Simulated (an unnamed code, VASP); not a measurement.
## Two plane-wave programs on Zn5CdS6

File INCAR:

```
SYSTEM = Zn5CdS6
ALGO = Normal ; EDIFF = 1E-6
ENCUT = 520 ; GGA = PE
ISIF = 2 ; ISMEAR = 0
LASPH = .TRUE. ; LCHARG = .FALSE.
LREAL = .FALSE. ; LWAVE = .FALSE.
NBANDS = 66 ; NELM = 100
PREC = Accurate ; SIGMA = 0.1
```

KPOINTS

```
k-points
0
G
  3 3 4
  0 0 0
```

File POSCAR:

```
Zn5CdS6
1.0
    6.6522353000      0.0000000000      0.0000000000
   -3.3261176500      5.7610047600      0.0000000000
    0.0000000000      0.0000000000      6.2348415700
Zn Cd S
5 1 6
Direct
    0.6666666700      0.0000000000      0.0000000000
    0.3333333300      0.3333333300      0.0000000000
    0.0000000000      0.6666666700      0.0000000000
    0.6666666700      0.3333333300      0.5000000000
    0.3333333300      0.6666666700      0.5000000000
    0.0000000000      0.0000000000      0.5000000000
    0.6666666700      0.0000000000      0.3750000000
    0.3333333300      0.3333333300      0.3750000000
    0.0000000000      0.6666666700      0.3750000000
    0.0000000000      0.0000000000      0.8750000000
    0.6666666700      0.3333333300      0.8750000000
    0.3333333300      0.6666666700      0.8750000000
```

Input for the unnamed code:

```yaml
crystal:
  lattice:
    - [6.6522353, 0.0, 0.0]
    - [-3.32611765, 5.76100476, 0.0]
    - [0.0, 0.0, 6.23484157]
  atoms:
    - { symbol: Zn, position: [0.66666667, 0.0, 0.0] }
    - { symbol: Zn, position: [0.33333333, 0.33333333, 0.0] }
    - { symbol: Zn, position: [0.0, 0.66666667, 0.0] }
    - { symbol: Zn, position: [0.66666667, 0.33333333, 0.5] }
    - { symbol: Zn, position: [0.33333333, 0.66666667, 0.5] }
    - { symbol: Cd, position: [0.0, 0.0, 0.5] }
    - { symbol: S, position: [0.66666667, 0.0, 0.375] }
    - { symbol: S, position: [0.33333333, 0.33333333, 0.375] }
    - { symbol: S, position: [0.0, 0.66666667, 0.375] }
    - { symbol: S, position: [0.0, 0.0, 0.875] }
    - { symbol: S, position: [0.66666667, 0.33333333, 0.875] }
    - { symbol: S, position: [0.33333333, 0.66666667, 0.875] }
basis:
  ecutwfc: 420
kpoints:
  mp_grid: { grid: [3, 3, 4] }
hamiltonian:
  xc: pbe
scf:
  occupations: { method: gaussian, width: 0.1 }
  lower_state_search: "off"
output:
  forces: true
  stress: true
  eigenvalues: true
```

Alike in both runs: task single point; functional PBE; k mesh 3 × 3 × 4; occupations gaussian, width 0.1 eV; no spin polarisation.

|  | VASP | unnamed code |
| --- | --- | --- |
| version | VASP 6.6.1 | unnamed code |
| potentials or method | VASP PAW PBE potentials, release 64 (Zn, Cd, S) | scalar-relativistic, plane waves, PAW |
| plane-wave cutoff (eV) | 520 | 420 |
| valence electrons in the cell | 108 | 116 |

VASP gave:

| Property | Result |
| --- | --- |
| gap on the k mesh at the Fermi level (eV) | 2.08 |
| least direct gap on the mesh (eV) | 2.08 |
| pressure (GPa) | 5.4 |
| traceless stress, the component that is largest in VASP (GPa) | 0.93 |
| rms of the force components (eV/Å) | 0.642 |

What did the unnamed code give for the same quantities?

gap on the k mesh at the Fermi level (eV): 2.07; least direct gap on the mesh (eV): 2.07; pressure (GPa): 5.1; traceless stress, the component that is largest in VASP (GPa): 0.92; rms of the force components (eV/Å): 0.623.

Atom by atom the forces differ by 0.019 eV/Å (rms over components). With one functional, cell and mesh, what is left measures potentials, basis and numerics. VASP's potentials hold 108 valence electrons a cell and the unnamed code's 116, so a difference there can come from the potentials and not from the codes.

How long it took:

|  | unnamed code | VASP |
| --- | --- | --- |
| wall time | 33 s | not given |
| run on | 1 thread | 1 core |
| processor | Intel Xeon at 2.5 GHz (Skylake/Cascade Lake) | Intel Xeon Platinum 8259CL (Skylake/Cascade Lake) |
| launch command | `dft run input.yaml --threads 1 --pin off --max-ram 2560MiB --backend cpu --events-out ev --progress --plain --runs-dir out` | `mpirun -np 1 vasp_std > vasp.out` |

Each run was timed once on a host shared with other jobs, which can slow it. A run may also have computed things that aren't shown. The unnamed code was a development build.
